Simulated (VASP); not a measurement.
The system is KRb.

```xyz
2
Lattice="3.8262 0.0000 0.0000 0.0000 3.8262 0.0000 0.0000 0.0000 5.5077" Properties=species:S:1:pos:R:3 pbc="T T T"
K     0.0000    0.0000    2.7539
Rb    0.0000    0.0000    0.0000
```

The cell was generated, and may not be a known phase.

| Item | Value |
| --- | --- |
| Program | VASP 6.6.1 |
| Task | relaxation of cell and atoms |
| Functional | PBE |
| Potentials or basis | VASP PAW PBE potentials, release 64 (K_sv, Rb_sv) |
| Cutoff | 500 eV |
| k mesh | 5 × 5 × 4 |
| Occupations | gaussian, width 0.2 eV |
| Spin | no spin polarisation |

At the start: pressure 9.2 GPa; volume 40.31 Å³/atom.

Task: Where does the relaxation end?

Result: Over 8 steps the energy falls by 1012.0 meV/atom and the volume is 85.68 Å³/atom (+112.5 %); space group P4/mmm (No. 123, to 0.1 Å) before and after.

Step by step:
```csv
step,energy change (eV),largest force (eV/Å),pressure (GPa),volume (Å³)
1,0.0000,0.0000,9.23,80.63
2,-1.5122,0.0000,3.03,109.82
3,-1.8711,0.0000,1.34,130.60
4,-1.9784,0.0000,-0.15,177.71
5,-2.0033,0.0000,0.22,161.45
6,-2.0028,0.0000,0.26,159.56
7,-2.0143,0.0000,0.17,163.49
8,-2.0241,0.0000,0.03,171.36
```

Final structure:
```cif
data_structure
_symmetry_space_group_name_H-M 'P 1'
_symmetry_Int_Tables_number 1
_cell_length_a 4.4580
_cell_length_b 4.4580
_cell_length_c 8.6224
_cell_angle_alpha 90.000
_cell_angle_beta 90.000
_cell_angle_gamma 90.000
_cell_volume 171.36
loop_
_atom_site_label
_atom_site_type_symbol
_atom_site_fract_x
_atom_site_fract_y
_atom_site_fract_z
_atom_site_occupancy
K1 K 0.00000 0.00000 0.50000 1
Rb1 Rb 0.00000 0.00000 0.00000 1
```

Caveat: the volume moved by over 15 % at a fixed basis, so the end points are rough.

Run time: the PBE cell relaxation behind this (2 atoms in its input) took 2.3 min of wall time on one MPI rank of Intel Xeon (Emerald Rapids). The command was `mpirun -np 1 vasp_std > vasp.out`. The host was shared with other jobs.
